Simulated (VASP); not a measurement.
**B: relaxation of cell and atoms with PBE**

Crystal: B.

```
CELL_PARAMETERS angstrom
2.50711 1.44748 1.19708
-2.50711 1.44748 1.19708
0.00000 -2.89496 1.19708
ATOMIC_POSITIONS crystal
B 0.00000 0.20208 0.79792
B 0.79792 0.00000 0.20208
B 0.20208 0.79792 0.00000
```

The cell was generated, and may not be a known phase.

```
Program                : VASP 6.6.1
Task                   : relaxation of cell and atoms
Functional             : PBE
Potentials or basis    : VASP PAW PBE potentials, release 64 (B)
Cutoff                 : 600 eV
k mesh                 : 18 × 18 × 18
Occupations            : gaussian, width 0.1 eV
Spin                   : no spin polarisation
Dipole correction      : no
Further INCAR settings : ALGO = Normal; EDIFF = 1e-06; IBRION = 2; EDIFFG = -0.01; NSW = 100; ISIF = 3
```

The relaxed volume is 8.70 Å³/atom. The relaxed cell is a = 3.127 Å, b = 3.127 Å, c = 3.127 Å, α = 106.06°, β = 106.06°, γ = 106.06° and the space group after relaxing (to 0.1 Å) is R32 (No. 155). The energy gained by relaxing is 0.3 meV/atom and the ionic steps are 6. The pressure after relaxing is 0.2 GPa. The band gap on the k mesh is zero (an odd number of electrons rules out a gap without spin polarisation).

Forces in eV/Å, atoms in the order of the input:
```
B    0.001 -0.002  0.000
B    0.001  0.002  0.000
B   -0.002  0.000  0.000
```

The path:
```
step  energy change (eV)  largest force (eV/Å)  pressure (GPa)  volume (Å³)
   1              0.0000                0.0005           -0.04        26.07
   2             -0.0004                0.0483            0.08        26.06
   3             -0.0004                0.0792            0.16        26.05
   4             -0.0006                0.0576            0.20        26.05
   5             -0.0008                0.0041            0.30        26.06
   6             -0.0009                0.0022            0.16        26.09
```

Final structure:
```
B
1.0
     2.49822    1.44235    1.20660
    -2.49822    1.44235    1.20660
     0.00000   -2.88470    1.20660
B
3
Cartesian
  -0.5065 -2.0074 1.2066
  1.9917 0.5650 1.2066
  -1.4852 -1.4423 2.4132
```

Levels at points of the mesh, in eV from the Fermi level:
```csv
k point,band 2,band 3,band 4,band 5,band 6,band 7
"(0.00, 0.00, 0.00)",-3.60,-1.80,-1.80,1.18,1.18,2.37
"(0.50, 0.00, 0.00)",-9.13,-4.28,-2.76,1.72,2.33,5.44
"(0.50, 0.50, 0.00)",-9.11,-4.64,-2.57,-1.53,0.74,6.19
"(0.50, 0.50, 0.50)",-6.93,-6.93,-3.22,-3.22,-3.20,7.23
```

Wall time 4.8 min on 1 thread of Intel(R) Xeon(R) Platinum 8488C (Sapphire Rapids), on a shared host, peak memory 0.24 GiB.

Caveat: an odd number of electrons without spin polarisation forces a metal; a magnetic or distorted state may lie lower.
